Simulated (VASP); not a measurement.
# C (P6_3/mmc) in VASP: a series of runs

Runs on C. Level: LDA. Tasks: single point.

Everything below comes from runs of VASP 6.6.1. Logs are shortened: lines on timing, memory, paths and dates and some standing lists are left out, and cuts for length are marked.

## (1) The cell of the first run

Symmetry: P6_3/mmc, No. 194, hexagonal system. Conventional cell: a = 2.492 Å, b = 2.492 Å, c = 11.882 Å, α = 90.00°, β = 90.00°, γ = 120.00°. C (site symmetry 3m) has 4 C at 1.50 to 1.52 Å within 2.0 Å. Within 2.0 Å of C (site symmetry 3m) lie 4 C at 1.48 to 1.52 Å. Within 2.0 Å of C (site symmetry 3m) lie 4 C at 1.48 to 1.52 Å.

## (2) Single point, LDA

INCAR

```
SYSTEM = C
PREC = Accurate ; ENCUT = 1300
EDIFF = 1E-6 ; ISMEAR = 0
SIGMA = 0.05 ; LREAL = .FALSE.
LASPH = .TRUE. ; NELM = 120
ALGO = Normal ; ISIF = 2
LWAVE = .FALSE. ; LCHARG = .FALSE.
GGA = CA ; NBANDS = 36
GGA_COMPAT = .FALSE.
```

KPOINTS

```
Automatic mesh
0
G
  12 12 2
  0 0 0
```

POSCAR

```
C
1.0
    2.4921382545      0.0000000000      0.0000000000
   -1.2460691272      2.1582550381      0.0000000000
    0.0000000000      0.0000000000     11.8821000000
C
12
Direct
    0.0000000000      0.0000000000      0.1868599868
    0.0000000000      0.0000000000      0.6868599868
    0.0000000000      0.0000000000      0.3131400132
    0.0000000000      0.0000000000      0.8131400132
    0.3333333333      0.6666666667      0.5207718743
    0.6666666667      0.3333333333      0.0207718743
    0.3333333333      0.6666666667      0.9792281257
    0.6666666667      0.3333333333      0.4792281257
    0.3333333333      0.6666666667      0.6450609412
    0.6666666667      0.3333333333      0.1450609412
    0.3333333333      0.6666666667      0.8549390588
    0.6666666667      0.3333333333      0.3549390588
```

Potentials or basis: VASP PAW LDA potentials, release 64 (C_h).

Run with:

```console
cat potpaw_LDA.64/C_h/POTCAR > POTCAR
mpirun -np 1 vasp_std > vasp.out
```

OUTCAR:

```text
SYSTEM = C
   PREC = Accurate
   ENCUT = 1300
   EDIFF = 1E-6
   ISMEAR = 0
   LREAL = .FALSE.
   LASPH = .TRUE.
   NELM = 120
   ISIF = 2
   GGA = CA

 ion  position               nearest neighbor table
   1  0.000  0.000  0.187-   3 1.50  10 1.52  10 1.52  10 1.52
   2  0.000  0.000  0.687-   4 1.50   9 1.52   9 1.52   9 1.52
   3  0.000  0.000  0.313-   1 1.50  12 1.52  12 1.52  12 1.52
   4  0.000  0.000  0.813-   2 1.50  11 1.52  11 1.52  11 1.52
   5  0.333  0.667  0.521-   9 1.48   8 1.52   8 1.52   8 1.52
   6  0.667  0.333  0.021-  10 1.48   7 1.52   7 1.52   7 1.52
   7  0.333  0.667  0.979-  11 1.48   6 1.52   6 1.52   6 1.52
   8  0.667  0.333  0.479-  12 1.48   5 1.52   5 1.52   5 1.52
   9  0.333  0.667  0.645-   5 1.48   2 1.52   2 1.52   2 1.52
  10  0.667  0.333  0.145-   6 1.48   1 1.52   1 1.52   1 1.52
  11  0.333  0.667  0.855-   7 1.48   4 1.52   4 1.52   4 1.52
  12  0.667  0.333  0.355-   8 1.48   3 1.52   3 1.52   3 1.52

  LATTYP: Found a hexagonal cell.
 ALAT       =     2.4921382545
 C/A-ratio  =     4.7678333971

  Lattice vectors:

 A1 = (   2.4921382545,   0.0000000000,   0.0000000000)
 A2 = (  -1.2460691272,   2.1582550381,   0.0000000000)
 A3 = (   0.0000000000,   0.0000000000,  11.8821000000)

Analysis of symmetry for initial positions (statically):
=====================================================================
 Subroutine PRICEL returns:
 Original cell was already a primitive cell.

 Routine SETGRP: Setting up the symmetry group for a
 hexagonal supercell.

 Subroutine GETGRP returns: Found 24 space group operations
 (whereof 12 operations were pure point group operations)
 out of a pool of 24 trial point group operations.

The static configuration has the point symmetry D_3d.
 The point group associated with its full space group is D_6h.

Analysis of symmetry for dynamics (positions and initial velocities):
=====================================================================
 Subroutine PRICEL returns:
 Original cell was already a primitive cell.

 Routine SETGRP: Setting up the symmetry group for a
 hexagonal supercell.

 Subroutine GETGRP returns: Found 24 space group operations
 (whereof 12 operations were pure point group operations)
 out of a pool of 24 trial point group operations.

The dynamic configuration has the point symmetry D_3d.
 The point group associated with its full space group is D_6h.

 Subroutine INISYM returns: Found 24 space group operations
 (whereof 12 operations are pure point group operations),
 and found     1 'primitive' translations

----------------------------------------------------------------------------------------

                                     Primitive cell

  volume of cell :      63.9099

  direct lattice vectors                    reciprocal lattice vectors
     2.492138254  0.000000000  0.000000000     0.401261847  0.231668636  0.000000000
    -1.246069127  2.158255038  0.000000000     0.000000000  0.463337271  0.000000000
     0.000000000  0.000000000 11.882100000     0.000000000  0.000000000  0.084160207

  length of vectors
     2.492138254  2.492138254 11.882100000     0.463337271  0.463337271  0.084160207

  position of ions in fractional coordinates (direct lattice)
     0.000000000  0.000000000  0.186859987
     0.000000000  0.000000000  0.686859987
     0.000000000  0.000000000  0.313140013
     0.000000000  0.000000000  0.813140013
     0.333333333  0.666666667  0.520771874
     0.666666667  0.333333333  0.020771874
     0.333333333  0.666666667  0.979228126
     0.666666667  0.333333333  0.479228126
     0.333333333  0.666666667  0.645060941
     0.666666667  0.333333333  0.145060941
     0.333333333  0.666666667  0.854939059
     0.666666667  0.333333333  0.354939059

  ion indices of the primitive-cell ions
   primitive index   ion index
                 1           1
                 2           2
                 3           3
                 4           4
                 5           5
                 6           6
                 7           7
                 8           8
                 9           9
                10          10
                11          11
                12          12

----------------------------------------------------------------------------------------

 KPOINTS: Automatic mesh

Automatic generation of k-mesh.
 Grid dimensions read from file:
 generate k-points for:   12   12    2

 Generating k-lattice:

  Cartesian coordinates                     Fractional coordinates (reciprocal lattice)
     0.033438487  0.019305720  0.000000000     0.083333333  0.000000000  0.000000000
     0.000000000  0.038611439  0.000000000     0.000000000  0.083333333  0.000000000
     0.000000000  0.000000000  0.042080104     0.000000000  0.000000000  0.500000000

  Length of vectors
     0.038611439  0.038611439  0.042080104

  Shift w.r.t. Gamma in fractional coordinates (k-lattice)
     0.000000000  0.000000000  0.000000000

 Subroutine IBZKPT returns following result:
 ===========================================

 Found     38 irreducible k-points:

 Following reciprocal coordinates:
            Coordinates               Weight
  0.000000  0.000000  0.000000      1.000000
  0.083333  0.000000  0.000000      6.000000
  0.166667 -0.000000  0.000000      6.000000
  0.250000  0.000000  0.000000      6.000000
  0.333333  0.000000  0.000000      6.000000
  0.416667 -0.000000  0.000000      6.000000
[... 16 lines left out ...]
  0.250000  0.000000  0.500000      6.000000
  0.333333  0.000000  0.500000      6.000000
 [... further k-points ...]
   k-points           NKPTS =     38   k-points in BZ     NKDIM =     38   number of bands    NBANDS=     36
   number of dos      NEDOS =    301   number of ions     NIONS =     12
   total plane-waves  NPLWV = 126000
   dimension x,y,z NGX =    30 NGY =   30 NGZ =  140
   dimension x,y,z NGXF=    60 NGYF=   60 NGZF=  280
   ions per type =              12
   NGX,Y,Z   is equivalent  to a cutoff of  20.01, 20.01, 19.59 a.u.
   NGXF,Y,Z  is equivalent  to a cutoff of  40.02, 40.02, 39.18 a.u.
 SYSTEM =  C
   PREC   = accura    normal or accurate (medium, high low for compatibility)
   ISTART =      0    job   : 0-new  1-cont  2-samecut
   ICHARG =      2    charge: 1-file 2-atom 10-const
   ISPIN  =      1    spin polarized calculation?
   LNONCOLLINEAR =      F non collinear calculations
   LSORBIT =      F    spin-orbit coupling
   LASPH  =      T    aspherical Exc in radial PAW
   ENCUT  = 1300.0 eV  95.55 Ry    9.77 a.u.   7.33  7.33 34.93*2*pi/ulx,y,z
   NELM   =    120;   NELMIN=  2; NELMDL= -5     # of ELM steps
   EDIFF  = 0.1E-05   stopping-criterion for ELM
   LREAL  =      F    real-space projection
   EDIFFG = 0.1E-04   stopping-criterion for IOM
   NSW    =      0    number of steps for IOM
   IBRION =     -1    ionic relax: 0-MD 1-quasi-New 2-CG
   NFREE  =      0    steps in history (QN), initial steepest desc. (CG)
   ISIF   =      2    stress and relaxation
   ISYM   =      2    0-nonsym 1-usesym 2-fastsym
   POTIM  = 0.5000    time-step for ionic-motion
   TEBEG  =    0.0;   TEEND  =   0.0 temperature during run
   PSTRESS=    0.0 pullay stress
   NELECT =      48.0000    total number of electrons
   NUPDOWN=      -1.0000    fix difference up-down
   EMIN   =  10.00;   EMAX   =-10.00  energy-range for DOS
   EFERMI =   0.00;   METHOD = LEGACY
   ISMEAR =     0;   SIGMA  =   0.05  broadening in eV -4-tet -1-fermi 0-gaus
   EFERMI_NEDOS =   21; number of points for ismear=-14 and -15
   IALGO  =     38    algorithm
   IMIX   =      4    mixing-type and parameters
     AMIX     =   0.40;   BMIX     =  1.00
     AMIX_MAG =   1.60;   BMIX_MAG =  1.00
  volume/ion in A,a.u.               =       5.33        35.94
  Fermi-wavevector in a.u.,A,eV,Ry     =   1.488101  2.812104 30.129367  2.214446
  Thomas-Fermi vector in A             =   2.601179
   LORBIT       =      0    0 simple, 1 ext, 2 COOP (PROOUT), +10 PAW based schemes
   GGA     = CA    functional components
   LHFCALC =     F    Hartree Fock is set to
   AEXX    =    0.0000 exact exchange contribution
   IVDW    =     0    specifies the selected vdW correction
   LEPSILON=     F    determine dielectric tensor
   LRPA    =     F    only Hartree local field effects (RPA)
 non-spin polarized calculation
 Gauss-broadening in eV      SIGMA  =   0.05
  energy-cutoff  :     1300.00
  volume of cell :       63.91
 maximum number of plane-waves:      6867
 NGX is ok and might be reduce to    30

 number of electron      48.0000001 magnetization

 Free energy of the ion-electron system (eV)
  ---------------------------------------------------
  ext. energy  EPLUGINS =         0.00000000
  ---------------------------------------------------
  free energy    TOTEN  =      -121.18979441 eV

  energy without entropy =     -121.18979441  energy(sigma->0) =     -121.18979441

 E-fermi :  12.2978     XC(G=0): -13.9616

 val. band max:       11.9982941837   @ k =   0.0000   0.0000   0.0000
 cond. band min:      16.2485101861   @ k =   0.5000   0.0000   0.0000
 fundamental gap:      4.2502160024
 Fermi energy:        12.2978050212

 k-point     1 :       0.0000    0.0000    0.0000
  band No.  band energies     occupation
      1     -10.3077      2.00000
      2      -9.5122      2.00000
      3      -9.4422      2.00000
      4      -7.0538      2.00000
      5      -6.9911      2.00000
      6      -3.6520      2.00000
[... 28 lines left out ...]
     35      19.9637      0.00000
     36      20.1840      0.00000
[... 866 lines left out ...]
      6      -2.7378      2.00000
[... 28 lines left out ...]
     35      22.1831      0.00000
     36      22.1831      0.00000

 [... further k-points ...]

------------------------ aborting loop because EDIFF is reached ----------------------------------------

  FORCE on cell =-STRESS in cart. coord.  units (eV):
  Direction    XX          YY          ZZ          XY          YZ          ZX
  --------------------------------------------------------------------------------------
  -------------------------------------------------------------------------------------
  Total        1.1645599      1.1645599     20.1762643      0.0000000      0.0000000      0.0000000
  in kB       29.1947192     29.1947192    505.8051461      0.0000000      0.0000000      0.0000000
  external PRESSURE =     188.0648615 kB  Pullay stress =       0.0000000 kB

 VOLUME and BASIS-vectors are now :
 -----------------------------------------------------------------------------
  energy-cutoff  :     1300.00
  volume of cell :       63.91
      direct lattice vectors                 reciprocal lattice vectors
     2.492138254  0.000000000  0.000000000     0.401261847  0.231668636  0.000000000
    -1.246069127  2.158255038  0.000000000     0.000000000  0.463337271  0.000000000
     0.000000000  0.000000000 11.882100000     0.000000000  0.000000000  0.084160207

 POSITION                                       TOTAL-FORCE (eV/Angst)
 -----------------------------------------------------------------------------------
      0.00000      0.00000      2.22029         0.000000      0.000000     -0.265807
      0.00000      0.00000      8.16134         0.000000     -0.000000     -0.265807
      0.00000      0.00000      3.72076        -0.000000     -0.000000      0.265807
      0.00000      0.00000      9.66181         0.000000      0.000000      0.265807
     -0.00000      1.43884      6.18786         0.000000     -0.000000     -0.327937
      1.24607      0.71942      0.24681        -0.000000      0.000000     -0.327937
     -0.00000      1.43884     11.63529         0.000000     -0.000000      0.327937
      1.24607      0.71942      5.69424        -0.000000      0.000000      0.327937
     -0.00000      1.43884      7.66468         0.000000      0.000000      0.217307
      1.24607      0.71942      1.72363        -0.000000     -0.000000      0.217307
     -0.00000      1.43884     10.15847         0.000000      0.000000     -0.217307
      1.24607      0.71942      4.21742        -0.000000      0.000000     -0.217307
 -----------------------------------------------------------------------------------
    total drift:                                0.000000      0.000000      0.000000

  FREE ENERGIE OF THE ION-ELECTRON SYSTEM (eV)
  ---------------------------------------------------
  free  energy   TOTEN  =      -121.1897944054 eV

  energy  without entropy=     -121.1897944054  energy(sigma->0) =     -121.18979441
```

Wall time 5.7 min (1 thread of Intel Xeon Platinum 8559C (Emerald Rapids), shared host); peak memory 0.39 GiB.

Results:

| Item | Value |
| --- | --- |
| Free energy | -121.1898 eV |
| Pressure | 18.8 GPa |
| Largest force | 0.328 eV/Å |
| Band gap on the k mesh | 4.25 eV (least direct gap 5.09 eV) |

Forces in eV/Å, atoms in the order of the input:
```
C    0.000  0.000 -0.266
C    0.000  0.000 -0.266
C    0.000  0.000  0.266
C    0.000  0.000  0.266
C    0.000  0.000 -0.328
C    0.000  0.000 -0.328
C    0.000  0.000  0.328
C    0.000  0.000  0.328
C    0.000  0.000  0.217
C    0.000  0.000  0.217
C    0.000  0.000 -0.217
C    0.000  0.000 -0.217
```

Stress tensor (GPa, compression positive):
```
 2.92  0.00  0.00
 0.00  2.92  0.00
 0.00  0.00 50.58
```

Caveat: the stress differs along the axes, from 3 to 51 GPa. A k mesh can miss the band edges.

## (3) Single point, LDA

This run uses another cell than the first one, of 5.48 Å³/atom.

INCAR

```
SYSTEM = C
PREC = Accurate
ENCUT = 1300
EDIFF = 1E-6
ISMEAR = 0
SIGMA = 0.05
LREAL = .FALSE.
LASPH = .TRUE.
NELM = 120
ALGO = Normal
ISIF = 2
LWAVE = .FALSE.
LCHARG = .FALSE.
NBANDS = 36
GGA_COMPAT = .FALSE.
```

KPOINTS

```
regular mesh
0
G
  12 12 2
  0 0 0
```

Changes to POSCAR since step 2:

```diff
@@ -2,5 +2,5 @@
 1.0
-    2.4921382545      0.0000000000      0.0000000000
-   -1.2460691272      2.1582550381      0.0000000000
-    0.0000000000      0.0000000000     11.8821000000
+    2.5503000000      0.0000000000      0.0000000000
+   -1.2751500000      2.2086245873      0.0000000000
+    0.0000000000      0.0000000000     11.6772000000
 C
```

Potentials or basis: VASP PAW LDA potentials, release 64 (C_h).

Run with:

```console
cat potpaw_LDA.64/C_h/POTCAR > POTCAR
mpirun -np 1 vasp_std > vasp.out
```

Wall time 6.5 min (1 thread of Intel Xeon Platinum 8259CL at 2.50GHz (Skylake/Cascade Lake), shared host); peak memory 0.4 GiB.

The run converged. Its results:

```yaml
Free_energy: -120.5270 eV
Pressure: 7.2 GPa
Largest_force: 0.775 eV/Å
Band_gap_on_the_k_mesh: 3.59 eV (least direct gap 4.53 eV)
```

Forces on the atoms (eV/Å):
```
C    0.000  0.000 -0.701
C    0.000  0.000 -0.701
C    0.000  0.000  0.701
C    0.000  0.000  0.701
C    0.000  0.000 -0.775
C    0.000  0.000 -0.775
C    0.000  0.000  0.775
C    0.000  0.000  0.775
C    0.000  0.000  0.526
C    0.000  0.000  0.526
C    0.000  0.000 -0.526
C    0.000  0.000 -0.526
```

Stress tensor (GPa, compression positive):
```
-26.29   0.00   0.00
  0.00 -26.29   0.00
  0.00   0.00  74.04
```

Levels at points of the mesh, in eV from the valence-band top:
```
           k point  band 21  band 22  band 23  band 24  band 25  band 26  band 27  band 28
(0.00, 0.00, 0.00)    -1.38    -0.37     0.00     0.00     4.53     4.53     5.95     5.95
(0.50, 0.00, 0.00)    -4.28    -4.21    -3.70    -2.66     3.59     4.33     4.45     6.58
(0.00, 0.00, 0.50)    -0.48    -0.48    -0.48    -0.48     5.08     5.08     5.08     5.08
(0.50, 0.00, 0.50)    -3.75    -3.75    -3.15    -3.15     3.79     3.79     5.38     5.38
```

Caveat: the stress differs along the axes, from -26 to 74 GPa. A k mesh can miss the band edges.
